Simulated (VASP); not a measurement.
## Te2Mo: single point with PBEsol

The system is Te2Mo.

```
Te Mo
1.0
     6.34645    0.00000    0.00000
     0.00000    3.49422    0.00000
    -0.54903    0.00000   14.85616
Te Mo
8 4
Direct
  0.06309 0.50000 0.40139
  0.93626 0.00000 0.59892
  0.56720 0.00000 0.36206
  0.43254 0.50000 0.63827
  0.09105 0.00000 0.13792
  0.90945 0.50000 0.86175
  0.58109 0.50000 0.09855
  0.41935 0.00000 0.90115
  0.31969 0.00000 0.50683
  0.67978 0.50000 0.49352
  0.18149 0.50000 0.00653
  0.81900 0.00000 0.99309
```

* Program: VASP 6.6.1
* Task: single point
* Functional: PBEsol
* Potentials or basis: VASP PAW PBE potentials, release 64 (Te, Mo_sv)
* Cutoff: 500 eV
* k mesh: 4 × 8 × 2
* Occupations: fermi-dirac, width 0.05 eV
* Spin: no spin polarisation
* Dipole correction: no
* Further INCAR settings: ALGO = Normal; EDIFF = 1e-06; NBANDS = 64

```
Pressure               : -2.7 GPa
Largest force          : 0.231 eV/Å
Band gap on the k mesh : zero (bands 52 and 53 overlap by 0.15 eV)
```

Forces in eV/Å, atoms in the order of the input:
```
Te  -0.026  0.000  0.229
Te   0.035  0.000 -0.228
Te  -0.006  0.000  0.144
Te  -0.005  0.000 -0.142
Te  -0.002  0.000 -0.137
Te   0.001  0.000  0.127
Te  -0.039  0.000 -0.223
Te   0.041  0.000  0.218
Mo   0.001  0.000 -0.064
Mo   0.001  0.000  0.061
Mo  -0.005  0.000 -0.046
Mo   0.003  0.000  0.061
```

Stress tensor (GPa, compression positive):
```
-2.65  0.00  0.00
 0.00 -3.40  0.00
 0.00  0.00 -2.10
```

Levels at points of the mesh, in eV from the Fermi level:
```tsv
k point	band 50	band 51	band 52	band 53	band 54	band 55
(0.00, 0.00, 0.00)	-0.15	0.03	0.13	0.58	0.76	1.04
(0.50, 0.00, 0.00)	-0.72	-0.71	-0.68	0.11	0.12	0.98
(0.00, 0.50, 0.00)	-1.42	-1.42	-1.42	1.10	1.10	1.15
(0.50, 0.50, 0.00)	-0.92	-0.89	-0.89	1.03	1.03	1.05
(0.00, 0.00, 0.50)	-0.20	0.08	0.08	0.63	0.66	1.05
(0.50, 0.00, 0.50)	-0.72	-0.65	-0.59	0.12	0.13	0.98
(0.00, 0.50, 0.50)	-1.45	-1.42	-1.42	1.11	1.11	1.13
(0.50, 0.50, 0.50)	-0.92	-0.88	-0.88	1.03	1.03	1.04
```

Run time: 7.4 min on 1 thread of Intel(R) Xeon(R) 6975P-C (Granite Rapids), with other jobs on the host, peak memory 0.66 GiB.

Caveat: the PAW data sets were made with another functional, which shifts forces and pressure a little; spin-orbit coupling is left out, which moves the levels of the heavy elements; this functional lacks dispersion, which binds layers or chains, so the pressure and a relaxed spacing across them are unreliable.
